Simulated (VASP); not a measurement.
Set up this calculation in VASP 6.6.1, as the native input.

| Quantity | Value |
| --- | --- |
| Task | single point |
| Functional | PBE |
| Potentials or basis | VASP PAW PBE potentials, release 64 (V_sv, N) |
| Cutoff | 520 eV |
| k mesh | 16 × 16 × 16 |
| Occupations | gaussian, width 0.15 eV |
| Spin | no spin polarisation |
| Dipole correction | no |
| Further INCAR settings | ALGO = Fast; EDIFF = 1e-07; NBANDS = 32 |

The structure of VN2 lies in POSCAR:

```
VN2
1.0
   -2.1533489894      2.1533489894      2.4221350486
    2.1533489894     -2.1533489894      2.4221350486
    2.1533489894      2.1533489894     -2.4221350486
V N
2 4
Direct
    0.2500000000      0.2500000000      0.0000000000
    0.7500000000      0.7500000000      0.0000000000
    0.1135731475      0.6135731475      0.7271462950
    0.6135731475      0.8864268525      0.5000000000
    0.8864268525      0.3864268525      0.2728537050
    0.3864268525      0.1135731475      0.5000000000
```

This cell differs from its parent crystal: strain +0.000 along x and y, -0.025 along z.

These files were run (other wordings do the same):

INCAR

```
SYSTEM = VN2
  PREC = Accurate
  ENCUT = 520
  EDIFF = 1E-7
  ISMEAR = 0
  SIGMA = 0.15
  LREAL = .False.
  LASPH = .True.
  NELM = 60
  ALGO = Fast
  ISIF = 2
  LWAVE = .False.
  LCHARG = .True.
  GGA = PE
  LELF = .True.
  LVHAR = .True.
  NBANDS = 32
```

KPOINTS

```
Automatic mesh
0
Gamma
  16 16 16
  0 0 0
```

Potentials or basis: VASP PAW PBE potentials, release 64 (V_sv, N).

Launch:

```bash
$ cat potpaw_PBE.64/V_sv/POTCAR potpaw_PBE.64/N/POTCAR > POTCAR
$ mpirun -np 1 vasp_std > vasp.out
```

Results of the run:

```json
{
 "Pressure": "8.8 GPa",
 "Largest force": "0.149 eV/Å",
 "Band gap on the k mesh": "zero (bands 23 and 24 overlap by 0.45 eV)"
}
```

Caveat: the cell differs from its parent crystal (strain +0.000 along x and y, -0.025 along z); the stress differs along the axes, from 4 to 18 GPa; the run has no spin polarisation.

Run time: 19 min on 1 thread of AMD EPYC 9755 128-Core Processor, with other jobs on the host, peak memory 0.43 GiB.
